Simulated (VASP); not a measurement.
# InSb (P1) in VASP: a series of runs

The runs below take InSb through single point, with PBE.

All numbers are computed with VASP 6.6.1; they aren't measurements. Logs are shortened: lines on timing, memory, paths and dates and some standing lists are left out, and cuts for length are marked.

## (1) The cell of the first run

The typed cell holds 16 atoms: a = 8.751 Å, b = 8.751 Å, c = 8.751 Å, α = 60.00°, β = 60.00°, γ = 60.00°.

## (2) Single point, PBE

INCAR reads:

```
PREC = Accurate ; ENCUT = 520
EDIFF = 1E-6 ; ISMEAR = -1
SIGMA = 0.0689 ; LREAL = Auto
LASPH = True ; NELM = 100
ALGO = Normal ; ISIF = 2
LWAVE = False ; LCHARG = False
GGA = PE ; NBANDS = 86
```

KPOINTS reads:

```
Automatic mesh
0
Gamma
  2 2 2
  0.5 0.5 0.5
```

POSCAR reads:

```
InSb
1.0
    0.0000000000      6.1877359679     -6.1877359679
   -6.1877359679      0.0000000000     -6.1877359679
   -6.1877359679      6.1877359679      0.0000000000
In Sb
8 8
Direct
    0.5037104065      0.4964557337     -0.0000947035
   -0.0012573258      0.5014824511      0.0002003964
    0.5001455324     -0.0003371993      0.0002222946
   -0.0004862845      0.0027982771     -0.0059073303
    0.5020457428      0.4964039377      0.5006935519
   -0.0011926818      0.4979018200      0.5028158952
    0.5023564380      0.0012017319      0.4971908976
   -0.0056453605      0.0003494008      0.5038346846
    0.7493664927      0.7501247668      0.2531565678
    0.2511164840      0.7475665613      0.2491614878
    0.7486123396      0.2494316997      0.2490881169
    0.2499276808      0.2489181032      0.2528726998
    0.7489591547      0.7541143520      0.7459869852
    0.2478429118      0.7510954773      0.7554681590
    0.7523816504      0.2492069810      0.7497606595
    0.2520982647      0.2530724498      0.7454900345
```

Potentials or basis: VASP PAW PBE potentials, release 64 (In_d, Sb).

The run is started by

```console
cat potpaw_PBE.64/In_d/POTCAR potpaw_PBE.64/Sb/POTCAR > POTCAR
mpirun -np 1 vasp_std > vasp.out
```

OUTCAR:

```text
PREC = Accurate
   ENCUT = 520
   EDIFF = 1E-6
   ISMEAR = -1
   LREAL = Auto
   LASPH = True
   NELM = 100
   ISIF = 2
   GGA = PE

 ion  position               nearest neighbor table
   1  0.504  0.496  1.000-  11 3.06  15 3.08  10 3.10  14 3.10  12 3.10  13 3.11
   2  0.999  0.501  0.000-  14 3.09   9 3.10  11 3.11  16 3.11  12 3.12  13 3.12
   3  0.500  1.000  0.000-  13 3.09  10 3.10  15 3.10  12 3.11   9 3.11  16 3.11
   4  1.000  0.003  0.994-  14 3.03  15 3.04  11 3.10  16 3.11   9 3.11  10 3.14
   5  0.502  0.496  0.501-  16 3.05  11 3.09  15 3.09   9 3.10  10 3.11  14 3.15
   6  0.999  0.498  0.503-  15 3.06  16 3.07  12 3.09   9 3.09  13 3.09  10 3.11
[... 8 lines left out ...]
  15  0.752  0.249  0.750-   4 3.04   8 3.06   6 3.06   1 3.08   5 3.09   3 3.10
  16  0.252  0.253  0.745-   5 3.05   6 3.07   7 3.09   3 3.11   4 3.11   2 3.11

  LATTYP: Found a face centered cubic cell.
 ALAT       =    12.3754719358

  Lattice vectors:

 A1 = (   0.0000000000,   6.1877359679,  -6.1877359679)
 A2 = (  -6.1877359679,   0.0000000000,  -6.1877359679)
 A3 = (  -6.1877359679,   6.1877359679,   0.0000000000)

Analysis of symmetry for initial positions (statically):
=====================================================================
 Subroutine PRICEL returns:
 Original cell was already a primitive cell.

 Routine SETGRP: Setting up the symmetry group for a
 face centered cubic supercell.

 Subroutine GETGRP returns: Found  1 space group operations
 (whereof  1 operations were pure point group operations)
 out of a pool of 48 trial point group operations.

The static configuration has the point symmetry C_1 .

Analysis of symmetry for dynamics (positions and initial velocities):
=====================================================================
 Subroutine PRICEL returns:
 Original cell was already a primitive cell.

 Routine SETGRP: Setting up the symmetry group for a
 face centered cubic supercell.

 Subroutine GETGRP returns: Found  1 space group operations
 (whereof  1 operations were pure point group operations)
 out of a pool of 48 trial point group operations.

The dynamic configuration has the point symmetry C_1 .

 Subroutine INISYM returns: Found  1 space group operations
 (whereof  1 operations are pure point group operations),
 and found     1 'primitive' translations

----------------------------------------------------------------------------------------
[... 117 lines left out ...]
   NFREE  =      0    steps in history (QN), initial steepest desc. (CG)
   ISIF   =      2    stress and relaxation
   ISYM   =      2    0-nonsym 1-usesym 2-fastsym
   POTIM  = 0.5000    time-step for ionic-motion
   TEBEG  =    0.0;   TEEND  =   0.0 temperature during run
   PSTRESS=    0.0 pullay stress
   NELECT =     144.0000    total number of electrons
   NUPDOWN=      -1.0000    fix difference up-down
   EMIN   =  10.00;   EMAX   =-10.00  energy-range for DOS
   EFERMI =   0.00;   METHOD = LEGACY
   ISMEAR =    -1;   SIGMA  =   0.07  broadening in eV -4-tet -1-fermi 0-gaus
   EFERMI_NEDOS =   21; number of points for ismear=-14 and -15
   IALGO  =     38    algorithm
   IMIX   =      4    mixing-type and parameters
     AMIX     =   0.40;   BMIX     =  1.00
     AMIX_MAG =   1.60;   BMIX_MAG =  1.00
  volume/ion in A,a.u.               =      29.61       199.85
  Fermi-wavevector in a.u.,A,eV,Ry     =   1.100662  2.079949 16.482865  1.211456
  Thomas-Fermi vector in A             =   2.237077
   LORBIT       =      0    0 simple, 1 ext, 2 COOP (PROOUT), +10 PAW based schemes
   GGA     = PE    functional components
   LHFCALC =     F    Hartree Fock is set to
   AEXX    =    0.0000 exact exchange contribution
   IVDW    =     0    specifies the selected vdW correction
   LEPSILON=     F    determine dielectric tensor
   LRPA    =     F    only Hartree local field effects (RPA)
 non-spin polarized calculation
  energy-cutoff  :      520.00
  volume of cell :      473.83
 maximum number of plane-waves:     12759
 NGX is ok and might be reduce to    70
   NGX = 33   NGY = 33   NGZ = 33

 number of electron     144.0000010 magnetization

 Free energy of the ion-electron system (eV)
  ---------------------------------------------------
  ext. energy  EPLUGINS =         0.00000000
  ---------------------------------------------------
  free energy    TOTEN  =       -53.91744087 eV

  energy without entropy =      -53.85123299  energy(sigma->0) =      -53.88433693

 E-fermi :   6.3297     XC(G=0):  -9.6209

 val. band max:        6.3281666183   @ k =   0.2500   0.2500   0.2500
 cond. band min:       6.3297158087   @ k =   0.2500   0.0000   0.0000
 fundamental gap:      0.0015491904
 Fermi energy:         6.3296954911

 k-point     1 :       0.2500    0.2500    0.2500
  band No.  band energies     occupation
      1      -8.1307      2.00000
      2      -8.1301      2.00000
      3      -8.1295      2.00000
      4      -8.0669      2.00000
      5      -8.0661      2.00000
      6      -8.0652      2.00000
[... 1381 lines left out ...]
     83       9.5513      0.00000
     84       9.5664      0.00000
 [bands above 84 left out]

------------------------ aborting loop because EDIFF is reached ----------------------------------------

  FORCE on cell =-STRESS in cart. coord.  units (eV):
  Direction    XX          YY          ZZ          XY          YZ          ZX
  --------------------------------------------------------------------------------------
  -------------------------------------------------------------------------------------
  Total       -3.5952060     -3.6270340     -3.6413553      0.0235621     -0.0005643      0.0034951
  in kB      -12.1565137    -12.2641340    -12.3125591      0.0796708     -0.0019080      0.0118181
  external PRESSURE =     -12.2444022 kB  Pullay stress =       0.0000000 kB

 VOLUME and BASIS-vectors are now :
 -----------------------------------------------------------------------------
  energy-cutoff  :      520.00
  volume of cell :      473.83
      direct lattice vectors                 reciprocal lattice vectors
     0.000000000  6.187735968 -6.187735968     0.080804999  0.080804999 -0.080804999
    -6.187735968  0.000000000 -6.187735968    -0.080804999 -0.080804999 -0.080804999
    -6.187735968  6.187735968  0.000000000    -0.080804999  0.080804999  0.080804999

 POSITION                                       TOTAL-FORCE (eV/Angst)
 -----------------------------------------------------------------------------------
     -9.25909      9.30398     -6.18876        -0.042906     -0.062639      0.008594
     -3.10428      6.18120     -9.28300        -0.010045     -0.003501      0.008676
     -6.18702      3.09614     -9.28042        -0.036609     -0.018914      0.031373
     -6.16850     12.33591     -6.20204        -0.083091      0.154210      0.004015
     -6.16978      6.20469     -6.17814        -0.074078     -0.051099     -0.078745
     -6.19218      9.29165     -9.26124         0.000232     -0.019532     -0.056075
[... 8 lines left out ...]
     -6.18135      9.29486     -6.19757        -0.050248     -0.085356      0.048562
     -6.17884      6.17281     -3.12586        -0.062984      0.068549      0.079476
 -----------------------------------------------------------------------------------
    total drift:                               -0.001460     -0.000617     -0.003192

  FREE ENERGIE OF THE ION-ELECTRON SYSTEM (eV)
  ---------------------------------------------------
  free  energy   TOTEN  =       -53.9174408708 eV

  energy  without entropy=      -53.8512329929  energy(sigma->0) =      -53.88433693
```

It took 37 min on 1 thread of Intel Xeon 8259CL, shared host; peak memory 0.9 GiB.

Results:

* Free energy: -53.9174 eV
* Pressure: -1.2 GPa
* Largest force: 0.185 eV/Å
* Band gap on the k mesh: zero (filled and empty bands touch)

Forces on the atoms (eV/Å):
```
In  -0.043 -0.063  0.009
In  -0.010 -0.004  0.009
In  -0.037 -0.019  0.031
In  -0.083  0.154  0.004
In  -0.074 -0.051 -0.079
In   0.000 -0.020 -0.056
In  -0.018 -0.024  0.081
In   0.133  0.055 -0.117
Sb   0.058 -0.032  0.030
Sb  -0.085 -0.027 -0.032
Sb   0.053  0.055 -0.122
Sb   0.058 -0.071  0.054
Sb  -0.005  0.086  0.096
Sb   0.165 -0.024 -0.037
Sb  -0.050 -0.085  0.049
Sb  -0.063  0.069  0.079
```

Levels at points of the mesh, in eV from the Fermi level:
| k point | band 70 | band 71 | band 72 | band 73 | band 74 | band 75 |
| --- | --- | --- | --- | --- | --- | --- |
| (0.25, 0.25, 0.25) | -0.32 | -0.31 | 0.00 | 0.00 | 0.24 | 0.24 |

Caveat: the k points lie up to 0.44 Å⁻¹ apart; the atoms stand as in a frame of molecular dynamics; semilocal functionals underestimate gaps, so a narrow gap can read as zero; spin-orbit coupling is left out, which moves the levels of the heavy elements.

## (3) Single point, PBE

INCAR reads:

```
ALGO = Normal
EDIFF = 1E-6
ENCUT = 520
GGA = PE
ISIF = 2
ISMEAR = -1
LASPH = True
LCHARG = False
LREAL = Auto
LWAVE = False
NBANDS = 86
NELM = 60
PREC = Accurate
SIGMA = 0.0689
```

KPOINTS is that of step 2.

POSCAR reads:

```
InSb
1.0
    0.0000000000      6.1877359679     -6.1877359679
   -6.1877359679      0.0000000000     -6.1877359679
   -6.1877359679      6.1877359679      0.0000000000
In Sb
8 8
Direct
    0.5073679640      0.4929639881     -0.0001966794
   -0.0025115002      0.5029468801      0.0004032978
    0.5002606795     -0.0006787620      0.0004835371
   -0.0009404086      0.0055587375     -0.0117197955
    0.5040611002      0.4929022531      0.5013641526
   -0.0023645159      0.4958484033      0.5055805574
    0.5046611582      0.0023903735      0.4944281747
   -0.0111632914      0.0006686614      0.5075909050
    0.7487312038      0.7502218944      0.2562869535
    0.2522037960      0.7451853996      0.2483393778
    0.7473049148      0.2488734988      0.2481388198
    0.2498202102      0.2478123676      0.2557196216
    0.7479155581      0.7581690661      0.7420403882
    0.2457452949      0.7521547500      0.7608459741
    0.7546887140      0.2484397376      0.7495243049
    0.2541831145      0.2561209800      0.7410526279
```

Potentials or basis: VASP PAW PBE potentials, release 64 (In_d, Sb).

The run is started by

```console
cat potpaw_PBE.64/In_d/POTCAR potpaw_PBE.64/Sb/POTCAR > POTCAR
mpirun -np 1 vasp_std > vasp.out
```

OUTCAR:

```text
EDIFF = 1E-6
   ENCUT = 520
   GGA = PE
   ISIF = 2
   ISMEAR = -1
   LASPH = True
   LREAL = Auto
   NELM = 60
   PREC = Accurate

 ion  position               nearest neighbor table
   1  0.507  0.493  1.000-  11 3.02  15 3.06  10 3.10  14 3.10  12 3.11  13 3.13
   2  0.997  0.503  0.000-  14 3.08   9 3.11  11 3.12  16 3.13  12 3.14  13 3.14
   3  0.500  0.999  0.000-  13 3.09  10 3.11  15 3.12  12 3.12   9 3.12  16 3.13
   4  0.999  0.006  0.988-  14 2.98  15 2.99  11 3.11  16 3.13   9 3.13  10 3.18
   5  0.504  0.493  0.501-  16 3.01  11 3.08  15 3.09   9 3.11  10 3.12  14 3.21
   6  0.998  0.496  0.506-  15 3.03  16 3.05  12 3.08   9 3.08  13 3.09  10 3.12
[... 8 lines left out ...]
  15  0.755  0.248  0.750-   4 2.99   8 3.03   6 3.03   1 3.06   5 3.09   3 3.12
  16  0.254  0.256  0.741-   5 3.01   6 3.05   7 3.10   3 3.13   4 3.13   2 3.13

  LATTYP: Found a face centered cubic cell.
 ALAT       =    12.3754719358

  Lattice vectors:

 A1 = (   0.0000000000,   6.1877359679,  -6.1877359679)
 A2 = (  -6.1877359679,   0.0000000000,  -6.1877359679)
 A3 = (  -6.1877359679,   6.1877359679,   0.0000000000)

Analysis of symmetry for initial positions (statically):
=====================================================================
 Subroutine PRICEL returns:
 Original cell was already a primitive cell.

 Routine SETGRP: Setting up the symmetry group for a
 face centered cubic supercell.

 Subroutine GETGRP returns: Found  1 space group operations
 (whereof  1 operations were pure point group operations)
 out of a pool of 48 trial point group operations.

The static configuration has the point symmetry C_1 .

Analysis of symmetry for dynamics (positions and initial velocities):
=====================================================================
 Subroutine PRICEL returns:
 Original cell was already a primitive cell.

 Routine SETGRP: Setting up the symmetry group for a
 face centered cubic supercell.

[... 146 lines left out ...]
  Thomas-Fermi vector in A             =   2.237077
   LORBIT       =      0    0 simple, 1 ext, 2 COOP (PROOUT), +10 PAW based schemes
   GGA     = PE    functional components
   LHFCALC =     F    Hartree Fock is set to
   AEXX    =    0.0000 exact exchange contribution
   IVDW    =     0    specifies the selected vdW correction
   LEPSILON=     F    determine dielectric tensor
   LRPA    =     F    only Hartree local field effects (RPA)
 non-spin polarized calculation
  energy-cutoff  :      520.00
  volume of cell :      473.83
 maximum number of plane-waves:     12759
 NGX is ok and might be reduce to    70
   NGX = 33   NGY = 33   NGZ = 33

 number of electron     144.0000013 magnetization

 Free energy of the ion-electron system (eV)
  ---------------------------------------------------
  ext. energy  EPLUGINS =         0.00000000
  ---------------------------------------------------
  free energy    TOTEN  =       -53.84249085 eV

  energy without entropy =      -53.77670293  energy(sigma->0) =      -53.80959689

 E-fermi :   6.3323     XC(G=0):  -9.6197

 val. band max:        6.3264111186   @ k =   0.0000   0.2500   0.0000
 cond. band min:       6.3338398701   @ k =   0.2500   0.0000   0.0000
 fundamental gap:      0.0074287514
 Fermi energy:         6.3323199929

 k-point     1 :       0.2500    0.2500    0.2500
  band No.  band energies     occupation
      1      -8.1387      2.00000
      2      -8.1362      2.00000
      3      -8.1347      2.00000
      4      -8.0711      2.00000
      5      -8.0691      2.00000
      6      -8.0661      2.00000
[... 1381 lines left out ...]
     83       9.5436      0.00000
     84       9.5761      0.00000
 [bands above 84 left out]

------------------------ aborting loop because EDIFF is reached ----------------------------------------

  FORCE on cell =-STRESS in cart. coord.  units (eV):
  Direction    XX          YY          ZZ          XY          YZ          ZX
  --------------------------------------------------------------------------------------
  -------------------------------------------------------------------------------------
  Total       -3.2660452     -3.3053148     -3.3316177      0.0314836     -0.0397612      0.0180836
  in kB      -11.0435183    -11.1763012    -11.2652394      0.1064558     -0.1344450      0.0611462
  external PRESSURE =     -11.1616863 kB  Pullay stress =       0.0000000 kB

 VOLUME and BASIS-vectors are now :
 -----------------------------------------------------------------------------
  energy-cutoff  :      520.00
  volume of cell :      473.83
      direct lattice vectors                 reciprocal lattice vectors
     0.000000000  6.187735968 -6.187735968     0.080804999  0.080804999 -0.080804999
    -6.187735968  0.000000000 -6.187735968    -0.080804999 -0.080804999 -0.080804999
    -6.187735968  6.187735968  0.000000000    -0.080804999  0.080804999  0.080804999

 POSITION                                       TOTAL-FORCE (eV/Angst)
 -----------------------------------------------------------------------------------
     -9.23685      9.32598     -6.18979        -0.110933     -0.160978      0.006625
     -3.11460      6.17469     -9.28430         0.016992      0.004837      0.026409
     -6.18653      3.09847     -9.27902        -0.054132      0.007126      0.086264
     -6.14961     12.29713     -6.21631        -0.196096      0.329980      0.006265
     -6.15226      6.22131     -6.16895        -0.141976     -0.115207     -0.162962
     -6.19658      9.30150     -9.24128         0.000272     -0.063539     -0.154985
[... 8 lines left out ...]
     -6.17514      9.30767     -6.20709        -0.106151     -0.187981      0.096906
     -6.17025      6.15826     -3.15763        -0.122157      0.130885      0.166681
 -----------------------------------------------------------------------------------
    total drift:                                0.000695     -0.014813      0.013864

  FREE ENERGIE OF THE ION-ELECTRON SYSTEM (eV)
  ---------------------------------------------------
  free  energy   TOTEN  =       -53.8424908468 eV

  energy  without entropy=      -53.7767029306  energy(sigma->0) =      -53.80959689
```

stdout:

```text
POSCAR found type information on POSCAR InSb
 POSCAR found :  2 types and      16 ions
 scaLAPACK will be used
 LDA part: xc-table for (Slater+PW92), standard interpolation
 POSCAR, INCAR and KPOINTS ok, starting setup
 FFT: planning ... GRIDC
 FFT: planning ... GRID_SOFT
 FFT: planning ... GRID
 WAVECAR not read
 entering main loop
```

Wall time 36 min (1 thread of Intel Xeon 8259CL, shared host); peak memory 0.91 GiB.

Results:

```yaml
Free_energy: -53.8425 eV
Pressure: -1.1 GPa
Largest_force: 0.394 eV/Å
Band_gap_on_the_k_mesh: zero (filled and empty bands overlap)
```

Forces on the atoms (eV/Å):
```
In  -0.111 -0.161  0.007
In   0.017  0.005  0.026
In  -0.054  0.007  0.086
In  -0.196  0.330  0.006
In  -0.142 -0.115 -0.163
In   0.000 -0.064 -0.155
In  -0.075 -0.053  0.197
In   0.278  0.086 -0.266
Sb   0.120 -0.059  0.060
Sb  -0.146 -0.045 -0.060
Sb   0.105  0.118 -0.246
Sb   0.109 -0.130  0.102
Sb  -0.006  0.173  0.208
Sb   0.330 -0.035 -0.066
Sb  -0.106 -0.188  0.097
Sb  -0.122  0.131  0.167
```

Levels at points of the mesh, in eV from the Fermi level:
| k point | band 68 | band 69 | band 70 | band 71 | band 72 | band 73 | band 74 | band 75 | band 76 | band 77 |
| --- | --- | --- | --- | --- | --- | --- | --- | --- | --- | --- |
| (0.25, 0.25, 0.25) | -0.80 | -0.33 | -0.32 | -0.31 | -0.01 | 0.01 | 0.24 | 0.25 | 1.13 | 1.15 |

Caveat: the k points lie up to 0.44 Å⁻¹ apart; the atoms stand as in a frame of molecular dynamics; semilocal functionals underestimate gaps, so a narrow gap can read as zero; spin-orbit coupling is left out, which moves the levels of the heavy elements.
